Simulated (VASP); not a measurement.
# Li2Se (Fm-3m) in VASP: a series of runs

The runs below take Li2Se through single point, with PBEsol.

Program: VASP 6.6.1. These are calculated values, not measurements. Logs are shortened: lines on timing, memory, paths and dates and some standing lists are left out, and cuts for length are marked.

## 1. The cell of the first run

It takes space group Fm-3m (No. 225, cubic). The conventional cell has a = 5.924 Å, b = 5.924 Å, c = 5.924 Å, α = 90.00°, β = 90.00°, γ = 90.00°. Se (site symmetry m-3m) has 8 Li at 2.57 Å within 3.4 Å. Li (site symmetry -43m) has 4 Se at 2.57 Å and 6 Li at 2.96 Å within 3.4 Å.

## 2. Single point, PBEsol

Contents of INCAR:

```
  ALGO = Normal
  EDIFF = 1E-6
  ENCUT = 750
  GGA = PS
  GGA_COMPAT = F
  ISIF = 2
  ISMEAR = -1
  LASPH = T
  LCHARG = F
  LREAL = F
  LWAVE = F
  NBANDS = 13
  NELM = 120
  PREC = Accurate
  SIGMA = 0.05
```

Contents of KPOINTS:

```
k-points
0
Gamma
  8 8 8
```

Contents of POSCAR:

```
Li2Se
1.0
    0.0000000000      2.9619207013      2.9619207013
    2.9619207013      0.0000000000      2.9619207013
    2.9619207013      2.9619207013      0.0000000000
Se Li
1 2
Direct
    0.0000000000      0.0000000000      0.0000000000
    0.7500000000      0.7500000000      0.7500000000
    0.2500000000      0.2500000000      0.2500000000
```

Potentials or basis: VASP PAW PBE potentials, release 64 (Se, Li_sv).

Command:

```
> cat potpaw_PBE.64/Se/POTCAR potpaw_PBE.64/Li_sv/POTCAR > POTCAR
> mpirun -np 1 vasp_std > vasp.out
```

OUTCAR:

```text
EDIFF = 1E-6
   ENCUT = 750
   GGA = PS
   ISIF = 2
   ISMEAR = -1
   LASPH = T
   LREAL = F
   NELM = 120
   PREC = Accurate

 ion  position               nearest neighbor table
   1  0.000  0.000  0.000-   2 2.57   2 2.57   2 2.57   3 2.57   3 2.57   3 2.57   3 2.57   2 2.57

   2  0.750  0.750  0.750-   1 2.57   1 2.57   1 2.57   1 2.57
   3  0.250  0.250  0.250-   1 2.57   1 2.57   1 2.57   1 2.57

  LATTYP: Found a face centered cubic cell.
 ALAT       =     5.9238414026

  Lattice vectors:

 A1 = (   0.0000000000,   2.9619207013,   2.9619207013)
 A2 = (   2.9619207013,   0.0000000000,   2.9619207013)
 A3 = (   2.9619207013,   2.9619207013,   0.0000000000)

Analysis of symmetry for initial positions (statically):
=====================================================================
 Subroutine PRICEL returns:
 Original cell was already a primitive cell.

 Routine SETGRP: Setting up the symmetry group for a
 face centered cubic supercell.

 Subroutine GETGRP returns: Found 48 space group operations
 (whereof 48 operations were pure point group operations)
 out of a pool of 48 trial point group operations.

The static configuration has the point symmetry O_h .

Analysis of symmetry for dynamics (positions and initial velocities):
=====================================================================
 Subroutine PRICEL returns:
 Original cell was already a primitive cell.

 Routine SETGRP: Setting up the symmetry group for a
 face centered cubic supercell.

 Subroutine GETGRP returns: Found 48 space group operations
 (whereof 48 operations were pure point group operations)
 out of a pool of 48 trial point group operations.

The dynamic configuration has the point symmetry O_h .

 Subroutine INISYM returns: Found 48 space group operations
 (whereof 48 operations are pure point group operations),
 and found     1 'primitive' translations

----------------------------------------------------------------------------------------

                                     Primitive cell

  volume of cell :      51.9697

  direct lattice vectors                    reciprocal lattice vectors
     0.000000000  2.961920701  2.961920701    -0.168809381  0.168809381  0.168809381
     2.961920701  0.000000000  2.961920701     0.168809381 -0.168809381  0.168809381
     2.961920701  2.961920701  0.000000000     0.168809381  0.168809381 -0.168809381

  length of vectors
     4.188788426  4.188788426  4.188788426     0.292386425  0.292386425  0.292386425

  position of ions in fractional coordinates (direct lattice)
     0.000000000  0.000000000  0.000000000
     0.750000000  0.750000000  0.750000000
     0.250000000  0.250000000  0.250000000

  ion indices of the primitive-cell ions
   primitive index   ion index
                 1           1
                 2           2
                 3           3

----------------------------------------------------------------------------------------

 KPOINTS: k-points

Automatic generation of k-mesh.
 Grid dimensions read from file:
 generate k-points for:    8    8    8

 Generating k-lattice:

  Cartesian coordinates                     Fractional coordinates (reciprocal lattice)
    -0.021101173  0.021101173  0.021101173     0.125000000  0.000000000  0.000000000
     0.021101173 -0.021101173  0.021101173     0.000000000  0.125000000  0.000000000
     0.021101173  0.021101173 -0.021101173     0.000000000  0.000000000  0.125000000

  Length of vectors
     0.036548303  0.036548303  0.036548303

  Shift w.r.t. Gamma in fractional coordinates (k-lattice)
     0.000000000  0.000000000  0.000000000

 Subroutine IBZKPT returns following result:
 ===========================================

 Found     29 irreducible k-points:

 Following reciprocal coordinates:
            Coordinates               Weight
  0.000000  0.000000  0.000000      1.000000
  0.125000  0.000000  0.000000      8.000000
  0.250000  0.000000  0.000000      8.000000
  0.375000  0.000000  0.000000      8.000000
  0.500000  0.000000  0.000000      4.000000
  0.125000  0.125000  0.000000      6.000000
[... 16 lines left out ...]
  0.500000  0.250000  0.125000     48.000000
 -0.375000  0.250000  0.125000     24.000000
 [... further k-points ...]
   k-points           NKPTS =     29   k-points in BZ     NKDIM =     29   number of bands    NBANDS=     13
   number of dos      NEDOS =    301   number of ions     NIONS =      3
   total plane-waves  NPLWV =  64000
   dimension x,y,z NGX =    40 NGY =   40 NGZ =   40
   dimension x,y,z NGXF=    80 NGYF=   80 NGZF=   80
   ions per type =               1   2
   NGX,Y,Z   is equivalent  to a cutoff of  15.88, 15.88, 15.88 a.u.
   NGXF,Y,Z  is equivalent  to a cutoff of  31.75, 31.75, 31.75 a.u.
 SYSTEM =  unknown system
   PREC   = accura    normal or accurate (medium, high low for compatibility)
   ISTART =      0    job   : 0-new  1-cont  2-samecut
   ICHARG =      2    charge: 1-file 2-atom 10-const
   ISPIN  =      1    spin polarized calculation?
   LNONCOLLINEAR =      F non collinear calculations
   LSORBIT =      F    spin-orbit coupling
   LASPH  =      T    aspherical Exc in radial PAW
   ENCUT  =  750.0 eV  55.12 Ry    7.42 a.u.   9.35  9.35  9.35*2*pi/ulx,y,z
   NELM   =    120;   NELMIN=  2; NELMDL= -5     # of ELM steps
   EDIFF  = 0.1E-05   stopping-criterion for ELM
   LREAL  =      F    real-space projection
   EDIFFG = 0.1E-04   stopping-criterion for IOM
   NSW    =      0    number of steps for IOM
   IBRION =     -1    ionic relax: 0-MD 1-quasi-New 2-CG
   NFREE  =      0    steps in history (QN), initial steepest desc. (CG)
   ISIF   =      2    stress and relaxation
   ISYM   =      2    0-nonsym 1-usesym 2-fastsym
   POTIM  = 0.5000    time-step for ionic-motion
   TEBEG  =    0.0;   TEEND  =   0.0 temperature during run
   PSTRESS=    0.0 pullay stress
   NELECT =      12.0000    total number of electrons
   NUPDOWN=      -1.0000    fix difference up-down
   EMIN   =  10.00;   EMAX   =-10.00  energy-range for DOS
   EFERMI =   0.00;   METHOD = LEGACY
   ISMEAR =    -1;   SIGMA  =   0.05  broadening in eV -4-tet -1-fermi 0-gaus
   EFERMI_NEDOS =   21; number of points for ismear=-14 and -15
   IALGO  =     38    algorithm
   IMIX   =      4    mixing-type and parameters
     AMIX     =   0.40;   BMIX     =  1.00
     AMIX_MAG =   1.60;   BMIX_MAG =  1.00
  volume/ion in A,a.u.               =      17.32       116.90
  Fermi-wavevector in a.u.,A,eV,Ry     =   1.004350  1.897947 13.724459  1.008719
  Thomas-Fermi vector in A             =   2.136960
   LORBIT       =      0    0 simple, 1 ext, 2 COOP (PROOUT), +10 PAW based schemes
   GGA     = PS    functional components
   LHFCALC =     F    Hartree Fock is set to
   AEXX    =    0.0000 exact exchange contribution
   IVDW    =     0    specifies the selected vdW correction
   LEPSILON=     F    determine dielectric tensor
   LRPA    =     F    only Hartree local field effects (RPA)
 non-spin polarized calculation
  energy-cutoff  :      750.00
  volume of cell :       51.97
 maximum number of plane-waves:      2452
 NGX is ok and might be reduce to    40
   NGX = 19   NGY = 19   NGZ = 19

 number of electron      11.9999998 magnetization

 Free energy of the ion-electron system (eV)
  ---------------------------------------------------
  ext. energy  EPLUGINS =         0.00000000
  ---------------------------------------------------
  free energy    TOTEN  =       -11.55892097 eV

  energy without entropy =      -11.55892097  energy(sigma->0) =      -11.55892097

 E-fermi :   2.3132     XC(G=0):  -8.5320

 val. band max:        1.1538785567   @ k =   0.0000   0.0000   0.0000
 cond. band min:       3.9519910694   @ k =   0.5000   0.5000   0.0000
 fundamental gap:      2.7981125127
 Fermi energy:         2.3131878249

 k-point     1 :       0.0000    0.0000    0.0000
  band No.  band energies     occupation
      1     -42.8014      2.00000
      2     -42.7712      2.00000
      3     -10.3666      2.00000
      4       1.1539      2.00000
      5       1.1539      2.00000
      6       1.1539      2.00000
      7       4.5631      0.00000
      8       6.7371      0.00000
      9       6.7371      0.00000
     10       6.7371      0.00000
     11      11.8177      0.00000
     12      11.8177      0.00000
     13      12.1190      0.00000

 k-point     2 :       0.1250    0.0000    0.0000
  band No.  band energies     occupation
      1     -42.8002      2.00000
      2     -42.7722      2.00000
      3     -10.3140      2.00000
      4       0.4561      2.00000
      5       1.0544      2.00000
      6       1.0544      2.00000
      7       5.0665      0.00000
      8       6.9763      0.00000
      9       6.9763      0.00000
     10       7.1392      0.00000
     11      10.5603      0.00000
     12      10.5603      0.00000
     13      12.2330      0.00000

 k-point     3 :       0.2500    0.0000    0.0000
  band No.  band energies     occupation
      1     -42.7967      2.00000
      2     -42.7753      2.00000
      3     -10.1797      2.00000
      4      -0.7154      2.00000
      5       0.8425      2.00000
      6       0.8425      2.00000
      7       5.7222      0.00000
      8       7.2917      0.00000
      9       7.2917      0.00000
     10       8.0936      0.00000
     11      10.2133      0.00000
     12      10.2133      0.00000
     13      12.6515      0.00000

 k-point     4 :       0.3750    0.0000    0.0000
  band No.  band energies     occupation
      1     -42.7916      2.00000
      2     -42.7800      2.00000
      3     -10.0333      2.00000
      4      -1.6023      2.00000
      5       0.6604      2.00000
      6       0.6604      2.00000
      7       6.1682      0.00000
      8       7.1762      0.00000
      9       7.1762      0.00000
     10       8.8534      0.00000
     11      11.2884      0.00000
     12      11.2884      0.00000
     13      13.3776      0.00000

 k-point     5 :       0.5000    0.0000    0.0000
  band No.  band energies     occupation
      1     -42.7857      2.00000
      2     -42.7857      2.00000
      3      -9.9686      2.00000
      4      -1.9275      2.00000
      5       0.5918      2.00000
      6       0.5918      2.00000
      7       6.3408      0.00000
      8       7.0587      0.00000
      9       7.0587      0.00000
     10       9.1030      0.00000
     11      12.8074      0.00000
     12      12.8074      0.00000
     13      13.8932      0.00000
[... 257 lines left out ...]
 k-point    22 :       0.3750    0.2500    0.1250
  band No.  band energies     occupation
      1     -42.7945      2.00000
      2     -42.7773      2.00000
      3     -10.0781      2.00000
      4      -0.8478      2.00000
      5       0.0555      2.00000
      6       0.5703      2.00000
      7       5.9444      0.00000
      8       7.5082      0.00000
      9       7.5597      0.00000
     10       8.7004      0.00000
     11       9.5632      0.00000
     12      12.6266      0.00000
     13      14.1537      0.00000

 k-point    23 :       0.5000    0.2500    0.1250
  band No.  band energies     occupation
      1     -42.7903      2.00000
      2     -42.7810      2.00000
      3      -9.9583      2.00000
      4      -1.3887      2.00000
      5      -0.2031      2.00000
      6       0.3109      2.00000
      7       6.2906      0.00000
      8       7.1669      0.00000
      9       8.4420      0.00000
     10       8.9936      0.00000
     11      10.5663      0.00000
     12      12.5563      0.00000
     13      14.3695      0.00000

 k-point    24 :      -0.3750    0.2500    0.1250
  band No.  band energies     occupation
      1     -42.7856      2.00000
      2     -42.7856      2.00000
      3      -9.9059      2.00000
      4      -1.6204      2.00000
      5      -0.2325      2.00000
      6       0.1562      2.00000
      7       6.4904      0.00000
      8       6.9545      0.00000
      9       8.8587      0.00000
     10       9.6119      0.00000
     11      10.6502      0.00000
     12      12.0020      0.00000
     13      13.9986      0.00000

 [... further k-points ...]
[... 5 lines left out ...]
  --------------------------------------------------------------------------------------
  -------------------------------------------------------------------------------------
  Total        0.1259397      0.1259397      0.1259397      0.0000000      0.0000000      0.0000000
  in kB        3.8826015      3.8826015      3.8826015      0.0000000      0.0000000      0.0000000
  external PRESSURE =       3.8826015 kB  Pullay stress =       0.0000000 kB

 VOLUME and BASIS-vectors are now :
 -----------------------------------------------------------------------------
  energy-cutoff  :      750.00
  volume of cell :       51.97
      direct lattice vectors                 reciprocal lattice vectors
     0.000000000  2.961920701  2.961920701    -0.168809381  0.168809381  0.168809381
     2.961920701  0.000000000  2.961920701     0.168809381 -0.168809381  0.168809381
     2.961920701  2.961920701  0.000000000     0.168809381  0.168809381 -0.168809381

 POSITION                                       TOTAL-FORCE (eV/Angst)
 -----------------------------------------------------------------------------------
      0.00000      0.00000      0.00000         0.000000      0.000000     -0.000000
      4.44288      4.44288      4.44288        -0.000000     -0.000000     -0.000000
      1.48096      1.48096      1.48096         0.000000      0.000000      0.000000
 -----------------------------------------------------------------------------------
    total drift:                                0.000000     -0.000000      0.000000

  FREE ENERGIE OF THE ION-ELECTRON SYSTEM (eV)
  ---------------------------------------------------
  free  energy   TOTEN  =       -11.5589209666 eV

  energy  without entropy=      -11.5589209666  energy(sigma->0) =      -11.55892097
```

Wall time 22 s (1 thread of Intel Xeon 6975P-C (Granite Rapids), shared host); peak memory 0.24 GiB.

What came out:

- Free energy: -11.5589 eV
- Pressure: 0.4 GPa
- Band gap on the k mesh: 2.80 eV, indirect (least direct gap 3.41 eV)

Levels at points of the mesh, in eV from the valence-band top:
```
           k point  band 2  band 3  band 4  band 5  band 6  band 7  band 8  band 9  band 10  band 11
(0.00, 0.00, 0.00)  -43.93  -11.52    0.00    0.00    0.00    3.41    5.58    5.58     5.58    10.66
(0.50, 0.00, 0.00)  -43.94  -11.12   -3.08   -0.56   -0.56    5.19    5.90    5.90     7.95    11.65
(0.50, 0.50, 0.00)  -43.93  -11.00   -2.39   -1.54   -1.54    2.80    6.23   10.49    10.49    11.73
```

Caveat: the PAW data sets were made with another functional, which shifts forces and pressure a little.

## 3. Single point, PBEsol

This run uses another cell than the first one, of 17.68 Å³/atom, 1.021 times its volume.

Contents of INCAR:

```
SYSTEM = Li2Se
ALGO = Normal
EDIFF = 1E-6
ENCUT = 750
GGA = PS
GGA_COMPAT = .FALSE.
ISIF = 2
ISMEAR = -1
LASPH = .TRUE.
LCHARG = .FALSE.
LREAL = .FALSE.
LWAVE = .FALSE.
NBANDS = 13
NELM = 120
PREC = Accurate
SIGMA = 0.05
```

Contents of KPOINTS:

```
k-points
0
G
  8 8 8
  0 0 0
```

Contents of POSCAR:

```
Li2Se
1.0
    0.0000000000      2.9823483861      2.9823483861
    2.9823483861      0.0000000000      2.9823483861
    2.9823483861      2.9823483861      0.0000000000
Se Li
1 2
Direct
    0.0000000000      0.0000000000      0.0000000000
    0.7500000000      0.7500000000      0.7500000000
    0.2500000000      0.2500000000      0.2500000000
```

Potentials or basis: VASP PAW PBE potentials, release 64 (Se, Li_sv).

Command:

```
> cat potpaw_PBE.64/Se/POTCAR potpaw_PBE.64/Li_sv/POTCAR > POTCAR
> mpirun -np 1 vasp_std > vasp.out
```

Wall time 21 s (1 thread of Intel Xeon 6975P-C (Granite Rapids), shared host); peak memory 0.24 GiB.

It converged, with:

```
Free energy            : -11.5596 eV
Pressure               : -0.3 GPa
Band gap on the k mesh : 2.82 eV, indirect (least direct gap 3.32 eV)
```

Levels at points of the mesh, in eV from the valence-band top:
```csv
k point,band 4,band 5,band 6,band 7,band 8,band 9
"(0.00, 0.00, 0.00)",0.00,0.00,0.00,3.32,5.58,5.58
"(0.50, 0.00, 0.00)",-3.01,-0.55,-0.55,5.10,5.90,5.90
"(0.50, 0.50, 0.00)",-2.34,-1.49,-1.49,2.82,6.18,10.35
```

Caveat: the PAW data sets were made with another functional, which shifts forces and pressure a little. As with any semilocal functional, this PBEsol gap is likely too small.

## 4. Single point, PBEsol

This run uses another cell than the first one, of 18.05 Å³/atom, 1.042 times its volume.

Contents of INCAR:

```
PREC = Accurate
ENCUT = 750
EDIFF = 1E-6
ISMEAR = -1
SIGMA = 0.05
LREAL = F
LASPH = T
NELM = 120
ALGO = Normal
ISIF = 2
LWAVE = F
LCHARG = F
GGA = PS
NBANDS = 13
GGA_COMPAT = F
```

Contents of KPOINTS:

```
regular mesh
0
Gamma
  8 8 8
```

Contents of POSCAR:

```
Li2Se
1.0
    0.0000000000      3.0025000000      3.0025000000
    3.0025000000      0.0000000000      3.0025000000
    3.0025000000      3.0025000000      0.0000000000
Se Li
1 2
Direct
    0.0000000000      0.0000000000      0.0000000000
    0.7500000000      0.7500000000      0.7500000000
    0.2500000000      0.2500000000      0.2500000000
```

Command:

```
> cat potpaw_PBE.64/Se/POTCAR potpaw_PBE.64/Li_sv/POTCAR > POTCAR
> mpirun -np 1 vasp_std > vasp.out
```

Wall time 20 s (1 thread of Intel Xeon 6975P-C (Granite Rapids), shared host); peak memory 0.23 GiB.

Results (log left out):

```yaml
Free_energy: -11.5556 eV
Pressure: -1.0 GPa
Band_gap_on_the_k_mesh: 2.83 eV, indirect (least direct gap 3.24 eV)
```

Levels at points of the mesh, in eV from the valence-band top:
```
           k point  band 3  band 4  band 5  band 6  band 7  band 8  band 9  band 10
(0.00, 0.00, 0.00)  -11.41    0.00    0.00    0.00    3.24    5.57    5.57     5.57
(0.50, 0.00, 0.00)  -11.04   -2.94   -0.53   -0.53    5.02    5.89    5.89     7.78
(0.50, 0.50, 0.00)  -10.93   -2.30   -1.45   -1.45    2.83    6.12   10.21    10.21
```

Caveat: the PAW data sets were made with another functional, which shifts forces and pressure a little.

## 5. Single point, PBEsol

This run uses another cell than the first one, of 18.41 Å³/atom, 1.063 times its volume.

Contents of INCAR:

```
PREC = Accurate
ENCUT = 750
EDIFF = 1E-6
ISMEAR = -1
SIGMA = 0.05
LREAL = False
LASPH = True
NELM = 120
ALGO = Normal
ISIF = 2
LWAVE = False
LCHARG = True
GGA = PS
LELF = True
LVHAR = True
NBANDS = 13
GGA_COMPAT = False
```

KPOINTS is that of step 4.

Contents of POSCAR:

```
Li2Se
1.0
    0.0000000000      3.0223846855      3.0223846855
    3.0223846855      0.0000000000      3.0223846855
    3.0223846855      3.0223846855      0.0000000000
Se Li
1 2
Direct
    0.0000000000      0.0000000000      0.0000000000
    0.7500000000      0.7500000000      0.7500000000
    0.2500000000      0.2500000000      0.2500000000
```

Command:

```
> cat potpaw_PBE.64/Se/POTCAR potpaw_PBE.64/Li_sv/POTCAR > POTCAR
> mpirun -np 1 vasp_std > vasp.out
```

Wall time 23 s (1 thread of Intel Xeon 6975P-C (Granite Rapids), shared host); peak memory 0.24 GiB.

It converged, with:

- Free energy: -11.5473 eV
- Pressure: -1.6 GPa
- Band gap on the k mesh: 2.85 eV, indirect (least direct gap 3.16 eV)

Levels at points of the mesh, in eV from the valence-band top:
| k point | band 2 | band 3 | band 4 | band 5 | band 6 | band 7 | band 8 | band 9 | band 10 | band 11 |
| --- | --- | --- | --- | --- | --- | --- | --- | --- | --- | --- |
| (0.00, 0.00, 0.00) | -44.03 | -11.36 | 0.00 | 0.00 | 0.00 | 3.16 | 5.56 | 5.56 | 5.56 | 10.48 |
| (0.50, 0.00, 0.00) | -44.04 | -11.01 | -2.87 | -0.51 | -0.51 | 4.94 | 5.88 | 5.88 | 7.69 | 11.29 |
| (0.50, 0.50, 0.00) | -44.04 | -10.90 | -2.25 | -1.41 | -1.41 | 2.85 | 6.07 | 10.08 | 10.08 | 11.10 |

Caveat: the PAW data sets were made with another functional, which shifts forces and pressure a little.

## 6. Summary

```csv
cell,gap on the mesh (eV),pressure (GPa)
"a = 4.189 Å, angles 60.0°, 3 atoms",2.80,0.4
"a = 4.218 Å, angles 60.0°, 3 atoms",2.82,-0.3
"a = 4.246 Å, angles 60.0°, 3 atoms",2.83,-1.0
"a = 4.274 Å, angles 60.0°, 3 atoms",2.85,-1.6
```

Alike in all rows: task single point; level PBEsol; potentials or basis VASP PAW PBE potentials, release 64 (Se, Li_sv); no spin polarisation; k mesh 8 × 8 × 8; cutoff (eV) 750; smearing fermi-dirac 0.05 eV.

Caveats: the PAW data sets were made with another functional, which shifts forces and pressure a little.

Total energies depend on the potentials used, so only differences within one code and one set of settings carry meaning.
